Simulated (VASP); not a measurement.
# V2GeO2 (P-3m1) in VASP: a series of runs

V2GeO2 is run at these levels: PBE; tasks: relaxation of cell and atoms.

Everything below comes from runs of VASP 6.6.1. Logs are shortened: lines on timing, memory, paths and dates and some standing lists are left out, and cuts for length are marked.

## (1) The cell of the first run

It takes space group P-3m1 (No. 164, trigonal). Conventional cell: a = 3.300 Å, b = 3.300 Å, c = 6.570 Å, α = 90.00°, β = 90.00°, γ = 120.00°. V (site symmetry 3m) has 4 O at 1.98 to 2.23 Å and 3 Ge at 2.69 Å within 2.7 Å. Ge (site symmetry -3m) has 6 V at 2.69 Å and 6 O at 3.09 Å and 6 Ge at 3.30 Å within 3.6 Å. O (site symmetry 3m) has 4 V at 1.98 to 2.23 Å and 3 O at 2.56 Å within 2.6 Å.

## (2) Relaxation of cell and atoms, PBE, collinear spin, ferromagnetic start

Contents of INCAR:

```
  ALGO = Normal
  EDIFF = 1E-6
  EDIFFG = -0.08
  ENCUT = 600
  GGA = PE
  IBRION = 2
  ISIF = 3
  ISMEAR = 0
  ISPIN = 2
  LASPH = True
  LCHARG = False
  LMAXMIX = 4
  LORBIT = 11
  LREAL = False
  LWAVE = False
  MAGMOM = 2 2 0 0 0
  NELM = 150
  NSW = 36
  PREC = Accurate
  SIGMA = 0.15
```

Contents of KPOINTS:

```
k-points
0
Gamma
  4 4 2
```

Contents of POSCAR:

```
V2GeO2
1.0
    3.3000000000      0.0000000000      0.0000000000
   -1.6500000000      2.8578838300      0.0000000000
    0.0000000000      0.0000000000      6.5700000000
V Ge O
2 1 2
Direct
    0.3333333300      0.6666666700      0.2900000000
    0.6666666700      0.3333333300      0.7100000000
    0.0000000000      0.0000000000      0.0000000000
    0.6666666700      0.3333333300      0.3700000000
    0.3333333300      0.6666666700      0.6300000000
```

Potentials or basis: VASP PAW PBE potentials, release 64 (V_sv, Ge_d, O).

On the command line:

```bash
$ cat potpaw_PBE.64/V_sv/POTCAR potpaw_PBE.64/Ge_d/POTCAR potpaw_PBE.64/O/POTCAR > POTCAR
$ mpirun -np 1 vasp_std > vasp.out
```

OUTCAR:

```text
EDIFF = 1E-6
   EDIFFG = -0.08
   ENCUT = 600
   GGA = PE
   IBRION = 2
   ISIF = 3
   ISMEAR = 0
   ISPIN = 2
   LASPH = True
   LORBIT = 11
   LREAL = False
   NELM = 150
   NSW = 36
   PREC = Accurate

 ion  position               nearest neighbor table
   1  0.333  0.667  0.290-   4 1.98   4 1.98   4 1.98   5 2.23   3 2.69   3 2.69   3 2.69
   2  0.667  0.333  0.710-   5 1.98   5 1.98   5 1.98   4 2.23   3 2.69   3 2.69   3 2.69
   3  0.000  0.000  0.000-   1 2.69   2 2.69   1 2.69   2 2.69   2 2.69   1 2.69
   4  0.667  0.333  0.370-   1 1.98   1 1.98   1 1.98   2 2.23
   5  0.333  0.667  0.630-   2 1.98   2 1.98   2 1.98   1 2.23

  LATTYP: Found a hexagonal cell.
 ALAT       =     3.3000000000
 C/A-ratio  =     1.9909090909

  Lattice vectors:

 A1 = (   3.3000000000,   0.0000000000,   0.0000000000)
 A2 = (  -1.6500000000,   2.8578838300,   0.0000000000)
 A3 = (   0.0000000000,   0.0000000000,   6.5700000000)

Analysis of symmetry for initial positions (statically):
=====================================================================
 Subroutine PRICEL returns:
 Original cell was already a primitive cell.

 Routine SETGRP: Setting up the symmetry group for a
 hexagonal supercell.

 Subroutine GETGRP returns: Found 12 space group operations
 (whereof 12 operations were pure point group operations)
 out of a pool of 24 trial point group operations.

The static configuration has the point symmetry D_3d.

Analysis of symmetry for dynamics (positions and initial velocities):
=====================================================================
 Subroutine PRICEL returns:
 Original cell was already a primitive cell.

 Routine SETGRP: Setting up the symmetry group for a
 hexagonal supercell.

 Subroutine GETGRP returns: Found 12 space group operations
 (whereof 12 operations were pure point group operations)
 out of a pool of 24 trial point group operations.

The dynamic configuration has the point symmetry D_3d.

Analysis of structural, dynamic, and magnetic symmetry:
=====================================================================
 Subroutine PRICEL returns:
 Original cell was already a primitive cell.

 Routine SETGRP: Setting up the symmetry group for a
 hexagonal supercell.

 Subroutine GETGRP returns: Found 12 space group operations
 (whereof 12 operations were pure point group operations)
 out of a pool of 24 trial point group operations.

[... 119 lines left out ...]
   LRPA    =     F    only Hartree local field effects (RPA)
 conjugate gradient relaxation of ions
 spin polarized calculation
 Gauss-broadening in eV      SIGMA  =   0.15
  energy-cutoff  :      600.00
  volume of cell :       61.96
 maximum number of plane-waves:      2086
 NGX is ok and might be reduce to    28

--------------------------------------- Ionic step        1  -------------------------------------------

 number of electron      52.0000006 magnetization       3.3279797

 Free energy of the ion-electron system (eV)
  ---------------------------------------------------
  ext. energy  EPLUGINS =         0.00000000
  ---------------------------------------------------
  free energy    TOTEN  =       -39.19968260 eV

  energy without entropy =      -39.18074359  energy(sigma->0) =      -39.19021310

------------------------ aborting loop because EDIFF is reached ----------------------------------------

  FORCE on cell =-STRESS in cart. coord.  units (eV):
  Direction    XX          YY          ZZ          XY          YZ          ZX
  --------------------------------------------------------------------------------------
  -------------------------------------------------------------------------------------
  Total       -2.4318193     -2.4318193      3.2777555      0.0000000      0.0000000     -0.0000000
  in kB      -62.8807924    -62.8807923     84.7545961      0.0000000      0.0000000     -0.0000000
  external PRESSURE =     -13.6689962 kB  Pullay stress =       0.0000000 kB
[... 98 lines left out ...]
  FREE ENERGIE OF THE ION-ELECTRON SYSTEM (eV)
  ---------------------------------------------------
  free  energy   TOTEN  =       -39.3919116500 eV

  energy  without entropy=      -39.3759310978  energy(sigma->0) =      -39.38392137

[... ionic steps 4 to 20 ...]

--------------------------------------- Ionic step       21  -------------------------------------------

 number of electron      51.9999989 magnetization       3.3749950

------------------------ aborting loop because EDIFF is reached ----------------------------------------
[... 73 lines left out ...]
--------------------------------------- Ionic step       23  -------------------------------------------

 number of electron      51.9999994 magnetization       3.3749942

 Free energy of the ion-electron system (eV)
  ---------------------------------------------------
  ext. energy  EPLUGINS =         0.00000000
  ---------------------------------------------------
  free energy    TOTEN  =       -39.69026199 eV

  energy without entropy =      -39.66304651  energy(sigma->0) =      -39.67665425

 E-fermi :   7.2033     XC(G=0): -11.4323

 val. band max:        7.1625582315   @ k =   0.5000   0.0000   0.5000
 cond. band min:       7.2084605444   @ k =   0.5000   0.0000   0.0000
 fundamental gap:      0.0459023129
 Fermi energy:         7.2033355334

 spin component 1

 k-point     1 :       0.0000    0.0000    0.0000
  band No.  band energies     occupation
      1     -58.3053      1.00000
      2     -58.3051      1.00000
      3     -32.1442      1.00000
      4     -32.1369      1.00000
      5     -32.1044      1.00000
      6     -32.1044      1.00000
[... 277 lines left out ...]
     32       8.9700      0.00000
     33       9.5604      0.00000
 Fermi energy:         7.2033355334

 spin component 2

 k-point     1 :       0.0000    0.0000    0.0000
  band No.  band energies     occupation
      1     -56.6298      1.00000
      2     -56.6296      1.00000
      3     -30.4696      1.00000
      4     -30.4696      1.00000
      5     -30.4691      1.00000
      6     -30.4691      1.00000
[... 309 lines left out ...]
  FREE ENERGIE OF THE ION-ELECTRON SYSTEM (eV)
  ---------------------------------------------------
  free  energy   TOTEN  =       -39.6902619878 eV

  energy  without entropy=      -39.6630465066  energy(sigma->0) =      -39.67665425

 reached required accuracy - stopping structural energy minimisation

 total charge

# of ion       s       p       d       tot
------------------------------------------
    1        2.239   6.223   3.084  11.546
    2        2.239   6.223   3.084  11.546
    3        1.153   1.191  10.025  12.370
    4        1.574   3.463   0.000   5.037
    5        1.574   3.463   0.000   5.037
--------------------------------------------------
tot          8.781  20.563  16.193  45.536

 magnetization (x)

# of ion       s       p       d       tot
------------------------------------------
    1        0.019   0.014   1.635   1.668
    2        0.019   0.014   1.635   1.668
    3       -0.022  -0.084   0.017  -0.089
    4       -0.002  -0.065   0.000  -0.067
    5       -0.002  -0.065   0.000  -0.067
--------------------------------------------------
tot          0.013  -0.187   3.287   3.114
```

OSZICAR:

```text
N       E                     dE             d eps       ncg     rms          rms(c)
DAV:   1     0.720281635368E+03    0.72028E+03   -0.30828E+04  1306   0.348E+03
DAV:   2     0.546658484240E+02   -0.66562E+03   -0.64485E+03  1072   0.804E+02
[... 241 lines left out ...]
DAV:   2    -0.396907668134E+02    0.13612E-02   -0.95435E-03  1176   0.903E-01    0.209E-01
DAV:   3    -0.396904247994E+02    0.34201E-03   -0.19000E-03  1257   0.354E-01    0.934E-02
DAV:   4    -0.396902783803E+02    0.14642E-03   -0.43904E-04  1306   0.195E-01    0.475E-02
DAV:   5    -0.396902652494E+02    0.13131E-04   -0.44186E-05  1250   0.545E-02    0.200E-02
DAV:   6    -0.396902622361E+02    0.30133E-05   -0.83368E-06  1197   0.258E-02    0.727E-03
DAV:   7    -0.396902619878E+02    0.24833E-06   -0.87626E-07   573   0.879E-03
  23 F= -.39690262E+02 E0= -.39676654E+02  d E =-.814407E-03  mag=     3.3750
```

CONTCAR:

```text
V2GeO2
   1.00000000000000
     3.0885064194029610   -0.0000000000000001    0.0000000000000000
    -1.5442532097014805    2.6747250169611365    0.0000000000000001
    -0.0000000000000000   -0.0000000000000001    7.9097433797291199
  V               Ge              O
     2     1     2
Direct
     0.3333333300000021    0.6666666699999979    0.2587183819479829
     0.6666666699999979    0.3333333300000021    0.7412816180520171
     0.0000000000000000    0.0000000000000000    0.0000000000000000
     0.6666666699999979    0.3333333300000021    0.3475419372133614
     0.3333333300000021    0.6666666699999979    0.6524580627866384

  0.00000000E+00  0.00000000E+00  0.00000000E+00
  0.00000000E+00  0.00000000E+00  0.00000000E+00
  0.00000000E+00  0.00000000E+00  0.00000000E+00
  0.00000000E+00  0.00000000E+00  0.00000000E+00
  0.00000000E+00  0.00000000E+00  0.00000000E+00
```

Run time: 19 min. Hardware: 1 thread of Oxide Virtual Turin-like, shared host; peak memory 0.22 GiB.

Results:

| Property | Result |
| --- | --- |
| Free energy | -39.6903 eV |
| Relaxed volume | 13.07 Å³/atom |
| Relaxed cell | a = 3.089 Å, b = 3.089 Å, c = 7.910 Å, α = 90.00°, β = 90.00°, γ = 120.00° |
| Space group after relaxing (to 0.1 Å) | P-3m1 (No. 164) |
| Energy gained by relaxing | 98.1 meV/atom |
| Ionic steps | 23 |
| Pressure after relaxing | 0.3 GPa |
| Largest force after relaxing | 0.035 eV/Å |
| Net moment | 3.37 μB per cell |
| Site moments | V +1.67; Ge -0.09; O -0.07 μB |
| Valence electrons inside the program's atomic spheres | V 11.55; Ge 12.37; O 5.04 |

Forces in eV/Å, atoms in the order of the input:
```
V    0.000  0.000  0.008
V    0.000  0.000 -0.008
Ge   0.000  0.000  0.000
O    0.000  0.000 -0.035
O    0.000  0.000  0.035
```

The path:
| step | energy change (eV) | largest force (eV/Å) | pressure (GPa) | volume (Å³) |
| --- | --- | --- | --- | --- |
| 1 | 0.0000 | 0.7038 | -1.37 | 61.96 |
| 2 | -0.1842 | 0.4539 | 3.28 | 60.96 |
| 3 | -0.1922 | 0.4775 | 4.59 | 60.69 |
| 4 | -0.2353 | 0.2536 | -2.68 | 63.45 |
| 5 | -0.2436 | 0.2736 | -0.72 | 62.64 |
| 6 | -0.2532 | 0.2177 | -0.31 | 62.36 |
| 7 | -0.2699 | 0.4514 | 1.30 | 61.52 |
| 8 | -0.2710 | 0.5666 | 1.83 | 61.19 |
| 9 | -0.2745 | 0.5819 | 1.92 | 61.19 |
| 10 | -0.2849 | 0.6215 | 1.96 | 61.17 |
| 11 | -0.3056 | 0.6717 | 2.10 | 61.14 |
| 12 | -0.3348 | 0.7450 | 2.50 | 61.04 |
| 13 | -0.2929 | 1.0017 | 3.75 | 60.68 |
| 14 | -0.3374 | 0.8065 | 2.67 | 60.97 |
| 15 | -0.3722 | 0.6934 | 2.10 | 61.56 |
| 16 | -0.4224 | 0.4004 | 0.97 | 63.26 |
| 17 | -0.4233 | 0.3706 | 0.97 | 63.46 |
| 18 | -0.4431 | 0.3961 | 0.17 | 63.97 |
| 19 | -0.4697 | 0.4691 | -2.29 | 65.52 |
| 20 | -0.4820 | 0.3113 | -1.27 | 65.42 |
| 21 | -0.4896 | 0.0170 | 0.53 | 65.24 |
| 22 | -0.4898 | 0.0463 | 0.31 | 65.26 |
| 23 | -0.4906 | 0.0351 | 0.32 | 65.34 |

Final structure:
```
V Ge O
1.0
     3.08851    0.00000    0.00000
    -1.54425    2.67473    0.00000
     0.00000    0.00000    7.90974
V Ge O
2 1 2
Cartesian
  0.0000 1.7832 2.0464
  1.5443 0.8916 5.8633
  0.0000 0.0000 0.0000
  1.5443 0.8916 2.7490
  0.0000 1.7832 5.1608
```

Caveat: the k points lie up to 0.59 Å⁻¹ apart in the final cell; a cell axis changed by over 15 % at a fixed basis, so the end point is rough; the relaxation stopped at a loose force limit of 0.08 eV/Å, so its end isn't a converged minimum. With open d or f shells a metallic result of PBE can be an artefact of self-interaction; +U or a hybrid may open a gap.

## (3) Relaxation of cell and atoms, PBE

This run uses another cell than the first one, of 14.17 Å³/atom.

Contents of INCAR:

```
SYSTEM = V2GeO2
PREC = Accurate
ENCUT = 600
EDIFF = 1E-6
ISMEAR = 0
SIGMA = 0.1
LREAL = .FALSE.
LASPH = .TRUE.
NELM = 100
ALGO = Fast
ISIF = 3
LWAVE = .FALSE.
LCHARG = .FALSE.
GGA = PE
IBRION = 2
NSW = 60
EDIFFG = -0.01
```

Contents of KPOINTS:

```
Automatic mesh
0
G
  12 12 4
  0 0 0
```

Contents of POSCAR:

```
V2GeO2
1.0
    3.0676139559      0.0000000000      0.0000000000
   -1.5338069779      2.6566316149      0.0000000000
    0.0000000000      0.0000000000      8.6934491583
V Ge O
2 1 2
Direct
    0.3333333333      0.6666666667      0.2394402925
    0.6666666667      0.3333333333      0.7605597075
    0.0000000000      0.0000000000      0.0000000000
    0.6666666667      0.3333333333      0.3220415745
    0.3333333333      0.6666666667      0.6779584255
```

Potentials or basis: VASP PAW PBE potentials, release 64 (V_sv, Ge_d, O).

On the command line:

```bash
$ cat potpaw_PBE.64/V_sv/POTCAR potpaw_PBE.64/Ge_d/POTCAR potpaw_PBE.64/O/POTCAR > POTCAR
$ mpirun -np 1 vasp_std > vasp.out
```

Run time: 46 min. Hardware: 1 thread of Oxide Virtual Turin-like, shared host; peak memory 0.33 GiB.

The run converged. Its results:

- Free energy: -39.3528 eV
- Relaxed volume: 13.50 Å³/atom
- Relaxed cell: a = 2.931 Å, b = 2.931 Å, c = 9.075 Å, α = 90.00°, β = 90.00°, γ = 120.00°
- Space group after relaxing (to 0.1 Å): P-3m1 (No. 164)
- Energy gained by relaxing: 32.9 meV/atom
- Ionic steps: 21
- Pressure after relaxing: 0.1 GPa
- Largest force after relaxing: 0.004 eV/Å
- Band gap on the k mesh: zero (bands 26 and 27 overlap by 0.50 eV)

Forces on the atoms (eV/Å):
```
V    0.000  0.000 -0.003
V    0.000  0.000  0.003
Ge   0.000  0.000  0.000
O    0.000  0.000 -0.004
O    0.000  0.000  0.004
```

Step by step:
```tsv
step	energy change (eV)	largest force (eV/Å)	pressure (GPa)	volume (Å³)
1	0.0000	0.4033	-4.09	70.85
2	-0.0777	0.7772	3.56	67.19
3	-0.0785	0.7284	2.84	67.49
4	-0.1368	0.1866	1.06	67.19
5	-0.1398	0.3779	0.57	67.11
6	-0.1596	0.2005	0.04	67.36
7	-0.1644	0.0707	-0.31	67.54
8	-0.1644	0.0673	-0.33	67.54
9	-0.1642	0.0591	0.58	67.30
10	-0.1647	0.0147	0.16	67.44
11	-0.1647	0.0207	0.11	67.44
12	-0.1647	0.0143	0.03	67.44
13	-0.1647	0.0135	0.06	67.44
14	-0.1647	0.0110	-0.02	67.48
15	-0.1647	0.0110	0.06	67.48
16	-0.1647	0.0108	-0.02	67.49
17	-0.1647	0.0105	0.03	67.49
18	-0.1647	0.0103	0.03	67.50
19	-0.1647	0.0101	-0.04	67.50
20	-0.1647	0.0133	0.14	67.49
21	-0.1647	0.0036	0.06	67.50
```

Final structure:
```yaml
crystal:
  lattice:
    - [2.93069, 0.00000, 0.00000]
    - [-1.46534, 2.53805, 0.00000]
    - [0.00000, 0.00000, 9.07453]
  atoms:
    - { symbol: V, position: [0.33333, 0.66667, 0.23433] }
    - { symbol: V, position: [0.66667, 0.33333, 0.76567] }
    - { symbol: Ge, position: [0.00000, 0.00000, 0.00000] }
    - { symbol: O, position: [0.66667, 0.33333, 0.32971] }
    - { symbol: O, position: [0.33333, 0.66667, 0.67029] }
```

Levels at points of the mesh, in eV from the Fermi level:
| k point | band 24 | band 25 | band 26 | band 27 | band 28 | band 29 |
| --- | --- | --- | --- | --- | --- | --- |
| (0.00, 0.00, 0.00) | 0.19 | 0.19 | 0.22 | 0.22 | 1.10 | 1.36 |
| (0.50, 0.00, 0.00) | -2.77 | -0.33 | 0.21 | 0.23 | 0.76 | 1.03 |
| (0.00, 0.00, 0.50) | 0.19 | 0.19 | 0.21 | 0.21 | 1.14 | 1.38 |
| (0.50, 0.00, 0.50) | -2.77 | -0.29 | 0.07 | 0.29 | 0.76 | 1.03 |

Caveat: the run has no spin polarisation. With open d or f shells a metallic result of PBE can be an artefact of self-interaction; +U or a hybrid may open a gap.

The gap in the log of VASP goes by the Fermi energy; the results here count the filled bands.